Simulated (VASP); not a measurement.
# Be3S (Fm-3m) in VASP: a series of runs

The runs below take Be3S through single point, relaxation of cell and atoms, with PBE.

Everything below comes from runs of VASP 6.6.1. Logs are shortened: lines on timing, memory, paths and dates and some standing lists are left out, and cuts for length are marked.

## 1. The cell of the first run

It takes space group Fm-3m (No. 225, cubic). Conventional cell: a = 5.563 Å, b = 5.563 Å, c = 5.563 Å, α = 90.00°, β = 90.00°, γ = 90.00°. Within 3.2 Å of Be (site symmetry m-3m) lie 8 Be at 2.41 Å and 6 S at 2.78 Å. Be (site symmetry -43m) has 10 Be at 2.41 to 2.78 Å and 4 S at 2.41 Å within 3.2 Å. S (site symmetry m-3m) has 14 Be at 2.41 to 2.78 Å within 3.2 Å.

## 2. Single point, PBE

File INCAR:

```
SYSTEM = Be3S
PREC = Accurate
ENCUT = 600
EDIFF = 1E-6
ISMEAR = 0
SIGMA = 0.1
LREAL = .False.
LASPH = .True.
NELM = 120
ALGO = Normal
ISIF = 2
LWAVE = .False.
LCHARG = .True.
GGA = PE
LELF = .True.
LVHAR = .True.
NBANDS = 14
GGA_COMPAT = .False.
```

File KPOINTS:

```
Automatic mesh
0
Gamma
  6 6 6
  0 0 0
```

File POSCAR:

```
Be3S
1.0
    0.0000000000      2.7815849074      2.7815849074
    2.7815849074      0.0000000000      2.7815849074
    2.7815849074      2.7815849074      0.0000000000
Be S
3 1
Direct
    0.5000000000      0.5000000000      0.5000000000
    0.2500000000      0.2500000000      0.2500000000
    0.7500000000      0.7500000000      0.7500000000
    0.0000000000      0.0000000000      0.0000000000
```

Potentials or basis: VASP PAW PBE potentials, release 64 (Be, S).

Started as:

```
cat potpaw_PBE.64/Be/POTCAR potpaw_PBE.64/S/POTCAR > POTCAR
mpirun -np 1 vasp_std > vasp.out
```

OUTCAR:

```text
SYSTEM = Be3S
   PREC = Accurate
   ENCUT = 600
   EDIFF = 1E-6
   ISMEAR = 0
   LREAL = .False.
   LASPH = .True.
   NELM = 120
   ISIF = 2
   GGA = PE

 ion  position               nearest neighbor table
   1  0.500  0.500  0.500-
   2  0.250  0.250  0.250-   4 2.41   4 2.41   4 2.41   4 2.41
   3  0.750  0.750  0.750-   4 2.41   4 2.41   4 2.41   4 2.41
   4  0.000  0.000  0.000-   2 2.41   3 2.41   3 2.41   3 2.41   3 2.41   2 2.41   2 2.41   2 2.41

  LATTYP: Found a face centered cubic cell.
 ALAT       =     5.5631698148

  Lattice vectors:

 A1 = (   0.0000000000,   2.7815849074,   2.7815849074)
 A2 = (   2.7815849074,   0.0000000000,   2.7815849074)
 A3 = (   2.7815849074,   2.7815849074,   0.0000000000)

Analysis of symmetry for initial positions (statically):
=====================================================================
 Subroutine PRICEL returns:
 Original cell was already a primitive cell.

 Routine SETGRP: Setting up the symmetry group for a
 face centered cubic supercell.

 Subroutine GETGRP returns: Found 48 space group operations
 (whereof 48 operations were pure point group operations)
 out of a pool of 48 trial point group operations.

The static configuration has the point symmetry O_h .

Analysis of symmetry for dynamics (positions and initial velocities):
=====================================================================
 Subroutine PRICEL returns:
 Original cell was already a primitive cell.

 Routine SETGRP: Setting up the symmetry group for a
 face centered cubic supercell.

 Subroutine GETGRP returns: Found 48 space group operations
 (whereof 48 operations were pure point group operations)
 out of a pool of 48 trial point group operations.

The dynamic configuration has the point symmetry O_h .

 Subroutine INISYM returns: Found 48 space group operations
 (whereof 48 operations are pure point group operations),
 and found     1 'primitive' translations

----------------------------------------------------------------------------------------

                                     Primitive cell

  volume of cell :      43.0434

  direct lattice vectors                    reciprocal lattice vectors
     0.000000000  2.781584907  2.781584907    -0.179753636  0.179753636  0.179753636
     2.781584907  0.000000000  2.781584907     0.179753636 -0.179753636  0.179753636
     2.781584907  2.781584907  0.000000000     0.179753636  0.179753636 -0.179753636

  length of vectors
     3.933755101  3.933755101  3.933755101     0.311342430  0.311342430  0.311342430

  position of ions in fractional coordinates (direct lattice)
     0.500000000  0.500000000  0.500000000
     0.250000000  0.250000000  0.250000000
     0.750000000  0.750000000  0.750000000
     0.000000000  0.000000000  0.000000000

  ion indices of the primitive-cell ions
   primitive index   ion index
                 1           1
                 2           2
                 3           3
                 4           4

----------------------------------------------------------------------------------------

 KPOINTS: Automatic mesh

Automatic generation of k-mesh.
 Grid dimensions read from file:
 generate k-points for:    6    6    6

 Generating k-lattice:

  Cartesian coordinates                     Fractional coordinates (reciprocal lattice)
    -0.029958939  0.029958939  0.029958939     0.166666667  0.000000000  0.000000000
     0.029958939 -0.029958939  0.029958939     0.000000000  0.166666667  0.000000000
     0.029958939  0.029958939 -0.029958939     0.000000000  0.000000000  0.166666667

  Length of vectors
     0.051890405  0.051890405  0.051890405

  Shift w.r.t. Gamma in fractional coordinates (k-lattice)
     0.000000000  0.000000000  0.000000000

 Subroutine IBZKPT returns following result:
 ===========================================

 Found     16 irreducible k-points:

 Following reciprocal coordinates:
            Coordinates               Weight
  0.000000  0.000000  0.000000      1.000000
  0.166667  0.000000  0.000000      8.000000
  0.333333  0.000000  0.000000      8.000000
  0.500000  0.000000  0.000000      4.000000
  0.166667  0.166667  0.000000      6.000000
  0.333333  0.166667  0.000000     24.000000
[... 8 lines left out ...]
 -0.333333  0.333333  0.166667     24.000000
 -0.333333  0.500000  0.166667     12.000000
   k-points           NKPTS =     16   k-points in BZ     NKDIM =     16   number of bands    NBANDS=     14
   number of dos      NEDOS =    301   number of ions     NIONS =      4
   total plane-waves  NPLWV =  32768
   dimension x,y,z NGX =    32 NGY =   32 NGZ =   32
   dimension x,y,z NGXF=    64 NGYF=   64 NGZF=   64
   ions per type =               3   1
   NGX,Y,Z   is equivalent  to a cutoff of  13.52, 13.52, 13.52 a.u.
   NGXF,Y,Z  is equivalent  to a cutoff of  27.05, 27.05, 27.05 a.u.
 SYSTEM =  Be3S
   PREC   = accura    normal or accurate (medium, high low for compatibility)
   ISTART =      0    job   : 0-new  1-cont  2-samecut
   ICHARG =      2    charge: 1-file 2-atom 10-const
   ISPIN  =      1    spin polarized calculation?
   LNONCOLLINEAR =      F non collinear calculations
   LSORBIT =      F    spin-orbit coupling
   LASPH  =      T    aspherical Exc in radial PAW
   ENCUT  =  600.0 eV  44.10 Ry    6.64 a.u.   7.86  7.86  7.86*2*pi/ulx,y,z
   NELM   =    120;   NELMIN=  2; NELMDL= -5     # of ELM steps
   EDIFF  = 0.1E-05   stopping-criterion for ELM
   LREAL  =      F    real-space projection
   EDIFFG = 0.1E-04   stopping-criterion for IOM
   NSW    =      0    number of steps for IOM
   IBRION =     -1    ionic relax: 0-MD 1-quasi-New 2-CG
   NFREE  =      0    steps in history (QN), initial steepest desc. (CG)
   ISIF   =      2    stress and relaxation
   ISYM   =      2    0-nonsym 1-usesym 2-fastsym
   POTIM  = 0.5000    time-step for ionic-motion
   TEBEG  =    0.0;   TEEND  =   0.0 temperature during run
   PSTRESS=    0.0 pullay stress
   NELECT =      12.0000    total number of electrons
   NUPDOWN=      -1.0000    fix difference up-down
   EMIN   =  10.00;   EMAX   =-10.00  energy-range for DOS
   EFERMI =   0.00;   METHOD = LEGACY
   ISMEAR =     0;   SIGMA  =   0.10  broadening in eV -4-tet -1-fermi 0-gaus
   EFERMI_NEDOS =   21; number of points for ismear=-14 and -15
   IALGO  =     38    algorithm
   IMIX   =      4    mixing-type and parameters
     AMIX     =   0.40;   BMIX     =  1.00
     AMIX_MAG =   1.60;   BMIX_MAG =  1.00
  volume/ion in A,a.u.               =      10.76        72.62
  Fermi-wavevector in a.u.,A,eV,Ry     =   1.069464  2.020994 15.561714  1.143754
  Thomas-Fermi vector in A             =   2.205144
   LORBIT       =      0    0 simple, 1 ext, 2 COOP (PROOUT), +10 PAW based schemes
   GGA     = PE    functional components
   LHFCALC =     F    Hartree Fock is set to
   AEXX    =    0.0000 exact exchange contribution
   IVDW    =     0    specifies the selected vdW correction
   LEPSILON=     F    determine dielectric tensor
   LRPA    =     F    only Hartree local field effects (RPA)
 non-spin polarized calculation
 Gauss-broadening in eV      SIGMA  =   0.10
  energy-cutoff  :      600.00
  volume of cell :       43.04
 maximum number of plane-waves:      1459
   NGX = 15   NGY = 15   NGZ = 15

 number of electron      11.9999999 magnetization

 Free energy of the ion-electron system (eV)
  ---------------------------------------------------
  ext. energy  EPLUGINS =         0.00000000
  ---------------------------------------------------
  free energy    TOTEN  =       -12.04700448 eV

  energy without entropy =      -12.03675374  energy(sigma->0) =      -12.04187911

 E-fermi :   7.3576     XC(G=0): -10.5385

 val. band max:        7.2501376718   @ k =  -0.3333   0.1667   0.0000
 cond. band min:       7.3903786310   @ k =   0.1667   0.0000   0.0000
 fundamental gap:      0.1402409592
 Fermi energy:         7.3575791049

 k-point     1 :       0.0000    0.0000    0.0000
  band No.  band energies     occupation
      1      -8.6167      2.00000
      2       3.1343      2.00000
      3       3.1343      2.00000
      4       3.1343      2.00000
      5       4.0120      2.00000
      6       7.1230      1.99909
      7       7.1230      1.99909
      8       7.1230      1.99909
      9       9.8378      0.00000
     10       9.8378      0.00000
     11       9.8378      0.00000
     12      12.8197      0.00000
     13      13.6343      0.00000
     14      13.6343      0.00000

 k-point     2 :       0.1667    0.0000    0.0000
  band No.  band energies     occupation
      1      -8.4162      2.00000
      2       1.0818      2.00000
      3       2.8913      2.00000
      4       2.8913      2.00000
      5       5.0078      2.00000
      6       7.3904      0.64275
      7       7.3904      0.64275
      8       7.7403      0.00000
      9       9.3570      0.00000
     10       9.3570      0.00000
     11      10.4930      0.00000
     12      13.6001      0.00000
     13      15.5143      0.00000
     14      15.5143      0.00000

 k-point     3 :       0.3333    0.0000    0.0000
  band No.  band energies     occupation
      1      -7.9356      2.00000
      2      -0.9874      2.00000
      3       2.5523      2.00000
      4       2.5523      2.00000
      5       5.0316      2.00000
      6       6.7178      2.00000
      7       6.7178      2.00000
      8       8.9388      0.00000
      9      10.9063      0.00000
     10      10.9063      0.00000
     11      11.6337      0.00000
     12      15.5591      0.00000
     13      16.7451      0.00000
     14      17.1602      0.00000

 k-point     4 :       0.5000    0.0000    0.0000
  band No.  band energies     occupation
      1      -7.6330      2.00000
      2      -1.8502      2.00000
      3       2.4286      2.00000
      4       2.4286      2.00000
      5       4.9509      2.00000
      6       6.2962      2.00000
      7       6.2962      2.00000
      8       9.4033      0.00000
      9      12.9628      0.00000
     10      13.5123      0.00000
     11      13.5123      0.00000
     12      13.9313      0.00000
     13      14.1285      0.00000
     14      14.1285      0.00000

 k-point     5 :       0.1667    0.1667    0.0000
  band No.  band energies     occupation
      1      -8.3488      2.00000
      2       1.3136      2.00000
      3       2.2419      2.00000
      4       2.2419      2.00000
      5       5.7712      2.00000
      6       6.8279      2.00000
      7       7.7929      0.00000
      8       8.0540      0.00000
      9       8.0540      0.00000
     10      11.2098      0.00000
     11      11.2098      0.00000
[... 140 lines left out ...]
 k-point    14 :       0.5000    0.3333    0.1667
  band No.  band energies     occupation
      1      -7.5830      2.00000
      2      -0.8253      2.00000
      3       0.4312      2.00000
      4       1.3734      2.00000
      5       5.7435      2.00000
      6       7.0448      1.99999
      7       7.7505      0.00000
      8       9.9016      0.00000
      9       9.9946      0.00000
     10      12.9931      0.00000
     11      13.6169      0.00000
     12      15.3884      0.00000
     13      15.8175      0.00000
     14      16.8761      0.00000

 k-point    15 :      -0.3333    0.3333    0.1667
  band No.  band energies     occupation
      1      -7.3647      2.00000
      2      -1.1222      2.00000
      3       0.0434      2.00000
      4       0.9252      2.00000
      5       6.3304      2.00000
      6       6.4810      2.00000
      7       9.5288      0.00000
      8       9.5293      0.00000
      9      10.2547      0.00000
     10      11.6809      0.00000
     11      14.2993      0.00000
     12      14.6078      0.00000
     13      17.0983      0.00000
     14      17.4589      0.00000

 k-point    16 :      -0.3333    0.5000    0.1667
  band No.  band energies     occupation
      1      -7.2688      2.00000
      2      -0.8595      2.00000
      3       0.0433      2.00000
      4       0.1653      2.00000
      5       5.1840      2.00000
      6       7.5800      0.00166
      7       8.5065      0.00000
      8      10.3999      0.00000
      9      11.4387      0.00000
     10      12.4505      0.00000
     11      13.9668      0.00000
     12      15.8631      0.00000
     13      16.2361      0.00000
     14      17.9329      0.00000

------------------------ aborting loop because EDIFF is reached ----------------------------------------

  FORCE on cell =-STRESS in cart. coord.  units (eV):
  Direction    XX          YY          ZZ          XY          YZ          ZX
  --------------------------------------------------------------------------------------
  -------------------------------------------------------------------------------------
  Total        0.0802604      0.0802604      0.0802604     -0.0000000      0.0000000      0.0000000
  in kB        2.9874787      2.9874787      2.9874787     -0.0000000      0.0000000      0.0000000
  external PRESSURE =       2.9874787 kB  Pullay stress =       0.0000000 kB

 VOLUME and BASIS-vectors are now :
 -----------------------------------------------------------------------------
  energy-cutoff  :      600.00
  volume of cell :       43.04
      direct lattice vectors                 reciprocal lattice vectors
     0.000000000  2.781584907  2.781584907    -0.179753636  0.179753636  0.179753636
     2.781584907  0.000000000  2.781584907     0.179753636 -0.179753636  0.179753636
     2.781584907  2.781584907  0.000000000     0.179753636  0.179753636 -0.179753636

 POSITION                                       TOTAL-FORCE (eV/Angst)
 -----------------------------------------------------------------------------------
      2.78158      2.78158      2.78158        -0.000000      0.000000     -0.000000
      1.39079      1.39079      1.39079        -0.000000     -0.000000     -0.000000
      4.17238      4.17238      4.17238         0.000000      0.000000      0.000000
      0.00000      0.00000      0.00000        -0.000000      0.000000     -0.000000
 -----------------------------------------------------------------------------------
    total drift:                                0.000000     -0.000000     -0.000000

  FREE ENERGIE OF THE ION-ELECTRON SYSTEM (eV)
  ---------------------------------------------------
  free  energy   TOTEN  =       -12.0470044787 eV

  energy  without entropy=      -12.0367537425  energy(sigma->0) =      -12.04187911
```

It took 7.8 s on 1 thread of Intel Xeon (Emerald Rapids), shared host; peak memory 0.17 GiB.

What came out:

```
Free energy            : -12.0470 eV
Pressure               : 0.3 GPa
Band gap on the k mesh : zero (bands 6 and 7 overlap by 2.46 eV)
```

Levels at points of the mesh, in eV from the Fermi level:
```
           k point  band 2  band 3  band 4  band 5  band 6  band 7  band 8  band 9  band 10  band 11
(0.00, 0.00, 0.00)   -4.22   -4.22   -4.22   -3.35   -0.23   -0.23   -0.23    2.48     2.48     2.48
(0.50, 0.00, 0.00)   -9.21   -4.93   -4.93   -2.41   -1.06   -1.06    2.05    5.61     6.15     6.15
(0.50, 0.50, 0.00)   -8.57   -6.66   -6.66   -3.88   -1.19    3.72    3.72    4.50     6.31     6.31
```

## 3. Relaxation of cell and atoms, PBE

File INCAR:

```
SYSTEM = Be3S
PREC = Accurate ; ENCUT = 600
EDIFF = 1E-7 ; ISMEAR = 0
SIGMA = 0.1 ; LREAL = .False.
LASPH = .True. ; NELM = 120
ALGO = Normal ; ISIF = 3
LWAVE = .False. ; LCHARG = .False.
GGA = PE ; IBRION = 2
NSW = 100 ; EDIFFG = -0.01
GGA_COMPAT = .False. ; NELMIN = 4
```

File KPOINTS:

```
Automatic mesh
0
Gamma
  14 14 14
  0 0 0
```

POSCAR is that of step 2.

Potentials or basis: VASP PAW PBE potentials, release 64 (Be, S).

Started as:

```
cat potpaw_PBE.64/Be/POTCAR potpaw_PBE.64/S/POTCAR > POTCAR
mpirun -np 1 vasp_std > vasp.out
```

Wall time 45 s (1 thread of Intel Xeon 8481C, shared host); peak memory 0.2 GiB.

The run converged. Its results:

| Property | Result |
| --- | --- |
| Free energy | -12.1816 eV |
| Relaxed volume | 10.39 Å³/atom |
| Relaxed cell | a = 3.888 Å, b = 3.888 Å, c = 3.888 Å, α = 60.00°, β = 60.00°, γ = 60.00° |
| Space group after relaxing (to 0.1 Å) | Fm-3m (No. 225) |
| Energy gained by relaxing | 3.3 meV/atom |
| Ionic steps | 3 |
| Pressure after relaxing | 0.0 GPa |
| Band gap on the k mesh | zero (bands 6 and 7 overlap by 2.40 eV) |

The path:
| step | energy change (eV) | largest force (eV/Å) | pressure (GPa) | volume (Å³) |
| --- | --- | --- | --- | --- |
| 1 | 0.0000 | 0.0000 | -2.69 | 43.04 |
| 2 | -0.0122 | 0.0000 | -0.76 | 41.93 |
| 3 | -0.0131 | 0.0000 | -0.03 | 41.55 |

Final structure:
```
Be S
1.0
     0.00000    2.74896    2.74896
     2.74896    0.00000    2.74896
     2.74896    2.74896    0.00000
Be S
3 1
Direct
  0.50000 0.50000 0.50000
  0.25000 0.25000 0.25000
  0.75000 0.75000 0.75000
  0.00000 0.00000 0.00000
```

Levels at points of the mesh, in eV from the Fermi level:
```
           k point  band 4  band 5  band 6  band 7  band 8  band 9
(0.00, 0.00, 0.00)   -4.44   -3.28   -0.37   -0.37   -0.37    2.44
(0.50, 0.00, 0.00)   -5.16   -2.43   -1.22   -1.22    2.10    5.82
(0.50, 0.50, 0.00)   -6.94   -4.02   -1.26    3.77    3.77    4.64
```

The gap in the log of VASP goes by the Fermi energy; the results here count the filled bands.